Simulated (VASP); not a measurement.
# InBiO in VASP: further runs

Runs on InBiO. Level: PBE. Tasks: single point, relaxation of cell and atoms.

All numbers are computed with VASP 6.6.1; they aren't measurements. Logs are shortened: lines on timing, memory, paths and dates and some standing lists are left out, and cuts for length are marked.

**1. The cell of the first run**

Symmetry: P4/mmm, No. 123, tetragonal system. The conventional cell has a = 3.527 Å, b = 3.527 Å, c = 5.154 Å, α = 90.00°, β = 90.00°, γ = 90.00°. In (site symmetry 4/mmm) has 4 O at 2.49 Å within 3.3 Å. Within 3.6 Å of Bi (site symmetry 4/mmm) lie 2 O at 2.58 Å and 4 Bi at 3.53 Å and 8 In at 3.59 Å. Within 3.3 Å of O (site symmetry 4/mmm) lie 4 In at 2.49 Å and 2 Bi at 2.58 Å.

The cell was built from a structure type or drawn by symmetry, and may not be a known phase.

**2. Single point, PBE**

The input, INCAR:

```
SYSTEM = InBiO
ALGO = Normal
EDIFF = 1E-6
ENCUT = 520
GGA = PE
ISIF = 2
ISMEAR = 0
LASPH = .True.
LCHARG = .False.
LREAL = .False.
LWAVE = .False.
NBANDS = 24
NELM = 100
PREC = Accurate
SIGMA = 0.1
```

The input, KPOINTS:

```
k-points
0
Gamma
  6 6 4
  0 0 0
```

The input, POSCAR:

```
InBiO
1.0
    3.5269330784      0.0000000000      0.0000000000
    0.0000000000      3.5269330784      0.0000000000
    0.0000000000      0.0000000000      5.1542511537
In Bi O
1 1 1
Direct
    0.0000000000      0.0000000000      0.5000000000
    0.5000000000      0.5000000000      0.0000000000
    0.5000000000      0.5000000000      0.5000000000
```

Potentials or basis: VASP PAW PBE potentials, release 64 (In_d, Bi_d, O).

The run is started by

```
$ cat potpaw_PBE.64/In_d/POTCAR potpaw_PBE.64/Bi_d/POTCAR potpaw_PBE.64/O/POTCAR > POTCAR
$ mpirun -np 1 vasp_std > vasp.out
```

OUTCAR:

```text
SYSTEM = InBiO
   EDIFF = 1E-6
   ENCUT = 520
   GGA = PE
   ISIF = 2
   ISMEAR = 0
   LASPH = .True.
   LREAL = .False.
   NELM = 100
   PREC = Accurate

 ion  position               nearest neighbor table
   1  0.000  0.000  0.500-   3 2.49   3 2.49   3 2.49   3 2.49   2 3.59   2 3.59   2 3.59   2 3.59
                             2 3.59   2 3.59   2 3.59   2 3.59
   2  0.500  0.500  0.000-   3 2.58   3 2.58   1 3.59   1 3.59   1 3.59   1 3.59   1 3.59   1 3.59
                             1 3.59   1 3.59
   3  0.500  0.500  0.500-   1 2.49   1 2.49   1 2.49   1 2.49   2 2.58   2 2.58

  LATTYP: Found a simple tetragonal cell.
 ALAT       =     3.5269330784
 C/A-ratio  =     1.4613974916

  Lattice vectors:

 A1 = (   3.5269330784,   0.0000000000,   0.0000000000)
 A2 = (   0.0000000000,   3.5269330784,   0.0000000000)
 A3 = (   0.0000000000,   0.0000000000,   5.1542511537)

Analysis of symmetry for initial positions (statically):
=====================================================================
 Subroutine PRICEL returns:
 Original cell was already a primitive cell.

 Routine SETGRP: Setting up the symmetry group for a
 simple tetragonal supercell.

 Subroutine GETGRP returns: Found 16 space group operations
 (whereof 16 operations were pure point group operations)
 out of a pool of 16 trial point group operations.

The static configuration has the point symmetry D_4h.

Analysis of symmetry for dynamics (positions and initial velocities):
=====================================================================
 Subroutine PRICEL returns:
 Original cell was already a primitive cell.

 Routine SETGRP: Setting up the symmetry group for a
 simple tetragonal supercell.

 Subroutine GETGRP returns: Found 16 space group operations
 (whereof 16 operations were pure point group operations)
 out of a pool of 16 trial point group operations.

The dynamic configuration has the point symmetry D_4h.

 Subroutine INISYM returns: Found 16 space group operations
 (whereof 16 operations are pure point group operations),
 and found     1 'primitive' translations

----------------------------------------------------------------------------------------

                                     Primitive cell

  volume of cell :      64.1151

  direct lattice vectors                    reciprocal lattice vectors
[... 85 lines left out ...]
   LSORBIT =      F    spin-orbit coupling
   LASPH  =      T    aspherical Exc in radial PAW
   ENCUT  =  520.0 eV  38.22 Ry    6.18 a.u.   6.56  6.56  9.58*2*pi/ulx,y,z
   NELM   =    100;   NELMIN=  2; NELMDL= -5     # of ELM steps
   EDIFF  = 0.1E-05   stopping-criterion for ELM
   LREAL  =      F    real-space projection
   EDIFFG = 0.1E-04   stopping-criterion for IOM
   NSW    =      0    number of steps for IOM
   IBRION =     -1    ionic relax: 0-MD 1-quasi-New 2-CG
   NFREE  =      0    steps in history (QN), initial steepest desc. (CG)
   ISIF   =      2    stress and relaxation
   ISYM   =      2    0-nonsym 1-usesym 2-fastsym
   POTIM  = 0.5000    time-step for ionic-motion
   TEBEG  =    0.0;   TEEND  =   0.0 temperature during run
   PSTRESS=    0.0 pullay stress
   NELECT =      34.0000    total number of electrons
   NUPDOWN=      -1.0000    fix difference up-down
   EMIN   =  10.00;   EMAX   =-10.00  energy-range for DOS
   EFERMI =   0.00;   METHOD = LEGACY
   ISMEAR =     0;   SIGMA  =   0.10  broadening in eV -4-tet -1-fermi 0-gaus
   EFERMI_NEDOS =   21; number of points for ismear=-14 and -15
   IALGO  =     38    algorithm
   IMIX   =      4    mixing-type and parameters
     AMIX     =   0.40;   BMIX     =  1.00
     AMIX_MAG =   1.60;   BMIX_MAG =  1.00
  volume/ion in A,a.u.               =      21.37       144.22
  Fermi-wavevector in a.u.,A,eV,Ry     =   1.325097  2.504071 23.890240  1.755883
  Thomas-Fermi vector in A             =   2.454583
   LORBIT       =      0    0 simple, 1 ext, 2 COOP (PROOUT), +10 PAW based schemes
   GGA     = PE    functional components
   LHFCALC =     F    Hartree Fock is set to
   AEXX    =    0.0000 exact exchange contribution
   IVDW    =     0    specifies the selected vdW correction
   LEPSILON=     F    determine dielectric tensor
   LRPA    =     F    only Hartree local field effects (RPA)
 non-spin polarized calculation
 Gauss-broadening in eV      SIGMA  =   0.10
  energy-cutoff  :      520.00
  volume of cell :       64.12
 maximum number of plane-waves:      1787
 NGX is ok and might be reduce to    28
   NGX = 13   NGY = 13   NGZ = 19

 number of electron      34.0000011 magnetization

 Free energy of the ion-electron system (eV)
  ---------------------------------------------------
  ext. energy  EPLUGINS =         0.00000000
  ---------------------------------------------------
  free energy    TOTEN  =       -12.75319659 eV

  energy without entropy =      -12.74612158  energy(sigma->0) =      -12.74965908

 E-fermi :   7.5502     XC(G=0): -10.4407

 val. band max:        7.4125309632   @ k =   0.5000   0.1667   0.5000
 cond. band min:       7.5584420344   @ k =   0.3333   0.0000   0.0000
 fundamental gap:      0.1459110711
 Fermi energy:         7.5501771588

 k-point     1 :       0.0000    0.0000    0.0000
  band No.  band energies     occupation
      1     -15.8706      2.00000
      2     -15.8316      2.00000
      3     -15.7796      2.00000
      4     -15.7796      2.00000
      5     -15.6890      2.00000
      6     -10.9918      2.00000
[... 637 lines left out ...]
     23      15.4204      0.00000
     24      16.4538      0.00000

 [... further k-points ...]

------------------------ aborting loop because EDIFF is reached ----------------------------------------

  FORCE on cell =-STRESS in cart. coord.  units (eV):
  Direction    XX          YY          ZZ          XY          YZ          ZX
  --------------------------------------------------------------------------------------
  -------------------------------------------------------------------------------------
  Total       -0.0700295     -0.0700295      0.0026828      0.0000000     -0.0000000      0.0000000
  in kB       -1.7499748     -1.7499748      0.0670414      0.0000000     -0.0000000      0.0000000
  external PRESSURE =      -1.1443027 kB  Pullay stress =       0.0000000 kB

 VOLUME and BASIS-vectors are now :
 -----------------------------------------------------------------------------
  energy-cutoff  :      520.00
  volume of cell :       64.12
      direct lattice vectors                 reciprocal lattice vectors
     3.526933078  0.000000000  0.000000000     0.283532457  0.000000000  0.000000000
     0.000000000  3.526933078  0.000000000     0.000000000  0.283532457  0.000000000
     0.000000000  0.000000000  5.154251154     0.000000000  0.000000000  0.194014605

 POSITION                                       TOTAL-FORCE (eV/Angst)
 -----------------------------------------------------------------------------------
      0.00000      0.00000      2.57713         0.000000      0.000000      0.000000
      1.76347      1.76347      0.00000         0.000000      0.000000      0.000000
      1.76347      1.76347      2.57713         0.000000      0.000000      0.000000
 -----------------------------------------------------------------------------------
    total drift:                                0.000000      0.000000      0.000000

  FREE ENERGIE OF THE ION-ELECTRON SYSTEM (eV)
  ---------------------------------------------------
  free  energy   TOTEN  =       -12.7531965881 eV

  energy  without entropy=      -12.7461215752  energy(sigma->0) =      -12.74965908
```

OSZICAR:

```text
N       E                     dE             d eps       ncg     rms          rms(c)
DAV:   1     0.346428578758E+03    0.34643E+03   -0.17680E+04  1440   0.187E+03
DAV:   2     0.230551518675E+02   -0.32337E+03   -0.31026E+03  1512   0.462E+02
DAV:   3    -0.137490824775E+02   -0.36804E+02   -0.36060E+02  1784   0.162E+02
DAV:   4    -0.150574604502E+02   -0.13084E+01   -0.13062E+01  1656   0.331E+01
DAV:   5    -0.151124682959E+02   -0.55008E-01   -0.55006E-01  2056   0.650E+00    0.927E+00
DAV:   6    -0.133064511500E+02    0.18060E+01   -0.10151E+01  2056   0.310E+01    0.839E+00
DAV:   7    -0.127862400041E+02    0.52021E+00   -0.22553E+00  1976   0.955E+00    0.182E+00
DAV:   8    -0.127596728972E+02    0.26567E-01   -0.31762E-01  1736   0.328E+00    0.643E-01
DAV:   9    -0.127540822428E+02    0.55907E-02   -0.18292E-02  2176   0.970E-01    0.458E-01
DAV:  10    -0.127537623298E+02    0.31991E-03   -0.47466E-03  1888   0.642E-01    0.158E-01
DAV:  11    -0.127532462075E+02    0.51612E-03   -0.18775E-03  2192   0.413E-01    0.641E-02
DAV:  12    -0.127531947639E+02    0.51444E-04   -0.24181E-04  1984   0.106E-01    0.214E-02
DAV:  13    -0.127531970035E+02   -0.22395E-05   -0.34405E-05  1800   0.333E-02    0.101E-02
DAV:  14    -0.127531965881E+02    0.41536E-06   -0.40184E-06  1752   0.174E-02
   1 F= -.12753197E+02 E0= -.12749659E+02  d E =-.707501E-02
```

Run time: 24 s. Hardware: 1 thread of Intel Xeon Platinum 8488C (Sapphire Rapids), shared host; peak memory 0.2 GiB.

Results:

```yaml
Free_energy: -12.7532 eV
Pressure: -0.1 GPa
Band_gap_on_the_k_mesh: zero (bands 17 and 18 overlap by 4.04 eV)
```

Stress tensor (GPa, compression positive):
```
-0.17  0.00  0.00
 0.00 -0.17  0.00
 0.00  0.00  0.01
```

Caveat: spin-orbit coupling is left out, which moves the levels of the heavy elements.

**3. Single point, PBE**

The input, INCAR:

```
PREC = Accurate ; ENCUT = 520
EDIFF = 1E-6 ; ISMEAR = 0
SIGMA = 0.1 ; LREAL = F
LASPH = T ; NELM = 60
ALGO = Normal ; ISIF = 2
LWAVE = F ; LCHARG = F
GGA = PE ; NBANDS = 43
```

The input, KPOINTS:

```
regular mesh
0
Gamma
  4 4 4
```

The input, POSCAR:

```
InBiO
1.0
   -2.5140311237      2.5140311237      5.0743495489
    2.5140311237     -2.5140311237      5.0743495489
    2.5140311237      2.5140311237     -5.0743495489
In Bi O
2 2 2
Direct
    0.7498758085      0.7498758085      0.0000000000
    0.2501241915      0.2501241915      0.0000000000
    0.5000000000      0.0000000000      0.5000000000
    0.0000000000      0.5000000000      0.5000000000
    0.7500000000      0.2500000000      0.5000000000
    0.2500000000      0.7500000000      0.5000000000
```

Potentials or basis: VASP PAW PBE potentials, release 64 (In_d, Bi_d, O).

The run is started by

```
$ cat potpaw_PBE.64/In_d/POTCAR potpaw_PBE.64/Bi_d/POTCAR potpaw_PBE.64/O/POTCAR > POTCAR
$ mpirun -np 1 vasp_std > vasp.out
```

Wall time 98 s (1 thread of Intel Xeon Platinum 8488C (Sapphire Rapids), shared host); peak memory 0.34 GiB.

Results (log left out):

```yaml
Free_energy: -25.5259 eV
Pressure: -0.1 GPa
Band_gap_on_the_k_mesh: zero (bands 34 and 35 overlap by 1.19 eV)
```

Stress tensor (GPa, compression positive):
```
-0.31  0.00  0.00
 0.00 -0.31  0.00
 0.00  0.00  0.33
```

Levels at points of the mesh, in eV from the Fermi level:
| k point | band 32 | band 33 | band 34 | band 35 | band 36 | band 37 |
| --- | --- | --- | --- | --- | --- | --- |
| (0.00, 0.00, 0.00) | -2.36 | -2.19 | -2.14 | 0.94 | 0.95 | 2.12 |
| (0.50, 0.00, 0.00) | -1.28 | -0.46 | -0.46 | -0.25 | -0.25 | 2.61 |
| (0.50, 0.50, 0.00) | -2.34 | -0.46 | 0.89 | 1.28 | 1.88 | 2.42 |
| (0.50, 0.50, 0.50) | -2.60 | -1.52 | -1.52 | 2.12 | 2.28 | 2.28 |

Caveat: spin-orbit coupling is left out, which moves the levels of the heavy elements.

**4. Relaxation of cell and atoms, PBE**

The input, INCAR:

```
ALGO = Normal
EDIFF = 1E-6
EDIFFG = -0.04
ENCUT = 600
GGA = PE
IBRION = 2
ISIF = 3
ISMEAR = 0
LASPH = T
LCHARG = F
LREAL = F
LWAVE = F
NELM = 60
NSW = 90
PREC = Accurate
SIGMA = 0.1
```

The input, KPOINTS:

```
k-points
0
Gamma
  6 6 4
```

The input, POSCAR:

```
InBiO
1.0
    3.5553769114      0.0000000000      0.0000000000
    0.0000000000      3.5553769114      0.0000000000
    0.0000000000      0.0000000000      5.0743495489
In Bi O
1 1 1
Direct
    0.0000000000      0.0000000000      0.5000000000
    0.5000000000      0.5000000000      0.0000000000
    0.5000000000      0.5000000000      0.5000000000
```

Potentials or basis: VASP PAW PBE potentials, release 64 (In_d, Bi_d, O).

The run is started by

```
$ cat potpaw_PBE.64/In_d/POTCAR potpaw_PBE.64/Bi_d/POTCAR potpaw_PBE.64/O/POTCAR > POTCAR
$ mpirun -np 1 vasp_std > vasp.out
```

OUTCAR:

```text
EDIFF = 1E-6
   EDIFFG = -0.04
   ENCUT = 600
   GGA = PE
   IBRION = 2
   ISIF = 3
   ISMEAR = 0
   LASPH = T
   LREAL = F
   NELM = 60
   NSW = 90
   PREC = Accurate

 ion  position               nearest neighbor table
   1  0.000  0.000  0.500-   3 2.51   3 2.51   3 2.51   3 2.51   2 3.57   2 3.57   2 3.57   2 3.57
                             2 3.57   2 3.57   2 3.57   2 3.57
   2  0.500  0.500  0.000-   3 2.54   3 2.54   1 3.57   1 3.57   1 3.57   1 3.57   1 3.57   1 3.57
                             1 3.57   1 3.57
   3  0.500  0.500  0.500-   1 2.51   1 2.51   1 2.51   1 2.51   2 2.54   2 2.54

  LATTYP: Found a simple tetragonal cell.
 ALAT       =     3.5553769114
 C/A-ratio  =     1.4272325200

  Lattice vectors:

 A1 = (   3.5553769114,   0.0000000000,   0.0000000000)
 A2 = (   0.0000000000,   3.5553769114,   0.0000000000)
 A3 = (   0.0000000000,   0.0000000000,   5.0743495489)

Analysis of symmetry for initial positions (statically):
=====================================================================
 Subroutine PRICEL returns:
 Original cell was already a primitive cell.

 Routine SETGRP: Setting up the symmetry group for a
 simple tetragonal supercell.
[... 176 lines left out ...]
  --------------------------------------------------------------------------------------
  -------------------------------------------------------------------------------------
  Total       -0.1218120     -0.1218120      0.3187018      0.0000000      0.0000000     -0.0000000
  in kB       -3.0426278     -3.0426278      7.9605558      0.0000000      0.0000000     -0.0000000
  external PRESSURE =       0.6251001 kB  Pullay stress =       0.0000000 kB
[... 172 lines left out ...]
--------------------------------------- Ionic step        6  -------------------------------------------

 number of electron      34.0000010 magnetization

 Free energy of the ion-electron system (eV)
  ---------------------------------------------------
  ext. energy  EPLUGINS =         0.00000000
  ---------------------------------------------------
  free energy    TOTEN  =       -12.75459529 eV

  energy without entropy =      -12.74783379  energy(sigma->0) =      -12.75121454

 E-fermi :   7.6321     XC(G=0): -10.4640

 val. band max:        7.4509902774   @ k =   0.5000   0.1667   0.5000
 cond. band min:       7.6376867029   @ k =   0.3333   0.0000   0.0000
 fundamental gap:      0.1866964254
 Fermi energy:         7.6320622772

 k-point     1 :       0.0000    0.0000    0.0000
  band No.  band energies     occupation
      1     -15.8118      2.00000
      2     -15.7744      2.00000
      3     -15.7190      2.00000
      4     -15.7190      2.00000
      5     -15.6259      2.00000
      6     -10.9762      2.00000
[... 565 lines left out ...]
     20      11.9846      0.00000
     21      12.7199      0.00000

 [... further k-points ...]

------------------------ aborting loop because EDIFF is reached ----------------------------------------

  FORCE on cell =-STRESS in cart. coord.  units (eV):
  Direction    XX          YY          ZZ          XY          YZ          ZX
  --------------------------------------------------------------------------------------
  -------------------------------------------------------------------------------------
  Total        0.0998348      0.0998348      0.0346641      0.0000000      0.0000000      0.0000000
  in kB        2.5065504      2.5065504      0.8703111      0.0000000      0.0000000      0.0000000
  external PRESSURE =       1.9611373 kB  Pullay stress =       0.0000000 kB
[... 18 lines left out ...]
  FREE ENERGIE OF THE ION-ELECTRON SYSTEM (eV)
  ---------------------------------------------------
  free  energy   TOTEN  =       -12.7545952876 eV

  energy  without entropy=      -12.7478337887  energy(sigma->0) =      -12.75121454

 reached required accuracy - stopping structural energy minimisation
```

OSZICAR:

```text
N       E                     dE             d eps       ncg     rms          rms(c)
DAV:   1     0.360709944386E+03    0.36071E+03   -0.19545E+04  1260   0.232E+03
DAV:   2     0.314659195624E+02   -0.32924E+03   -0.32074E+03  1293   0.521E+02
DAV:   3    -0.130364879032E+02   -0.44502E+02   -0.42686E+02  1655   0.190E+02
[... 51 lines left out ...]
DAV:   4    -0.127546332871E+02    0.15073E-02   -0.49194E-03  1681   0.882E-01    0.101E-01
DAV:   5    -0.127545926070E+02    0.40680E-04   -0.61402E-04  1513   0.237E-01    0.381E-02
DAV:   6    -0.127545926949E+02   -0.87958E-07   -0.77940E-05  1830   0.899E-02    0.199E-02
DAV:   7    -0.127545949699E+02   -0.22750E-05   -0.97035E-06  1492   0.279E-02    0.638E-03
DAV:   8    -0.127545952876E+02   -0.31766E-06   -0.88512E-07   706   0.106E-02
   6 F= -.12754595E+02 E0= -.12751215E+02  d E =-.373050E-03
```

CONTCAR:

```text
InBiO
   1.00000000000000
     3.5134237353715716    0.0000000000000000   -0.0000000000000000
     0.0000000000000000    3.5134237353715716   -0.0000000000000000
     0.0000000000000000    0.0000000000000000    5.1695753217064144
  In              Bi              O
     1     1     1
Direct
     1.0000000000000000    0.0000000000000000    0.5000000000000000
     0.5000000000000000    0.5000000000000000    1.0000000000000000
     0.5000000000000000    0.5000000000000000    0.5000000000000000

  0.00000000E+00  0.00000000E+00  0.00000000E+00
  0.00000000E+00  0.00000000E+00  0.00000000E+00
  0.00000000E+00  0.00000000E+00  0.00000000E+00
```

It took 1.8 min on 1 thread of Intel Xeon Platinum 8488C (Sapphire Rapids), shared host; peak memory 0.22 GiB.

Results:

| Property | Result |
| --- | --- |
| Free energy | -12.7546 eV |
| Relaxed volume | 21.27 Å³/atom |
| Relaxed cell | a = 3.513 Å, b = 3.513 Å, c = 5.170 Å, α = 90.00°, β = 90.00°, γ = 90.00° |
| Space group after relaxing (to 0.1 Å) | P4/mmm (No. 123) |
| Energy gained by relaxing | 1.4 meV/atom |
| Ionic steps | 6 |
| Pressure after relaxing | 0.2 GPa |
| Band gap on the k mesh | zero (bands 17 and 18 overlap by 3.98 eV) |

The path:
```
step  energy change (eV)  largest force (eV/Å)  pressure (GPa)  volume (Å³)
   1              0.0000                0.0000            0.06        64.14
   2             -0.0019                0.0000           -0.10        64.22
   3             -0.0033                0.0000           -0.27        64.31
   4             -0.0035                0.0000           -0.55        64.48
   5             -0.0039                0.0000           -0.44        64.39
   6             -0.0043                0.0000            0.20        63.81
```

Final structure:
```
CELL_PARAMETERS angstrom
3.51342 0.00000 0.00000
0.00000 3.51342 0.00000
0.00000 0.00000 5.16958
ATOMIC_POSITIONS crystal
In 0.00000 0.00000 0.50000
Bi 0.50000 0.50000 0.00000
O 0.50000 0.50000 0.50000
```

Caveat: spin-orbit coupling is left out, which moves the levels of the heavy elements.

[end of part 1 of 2]
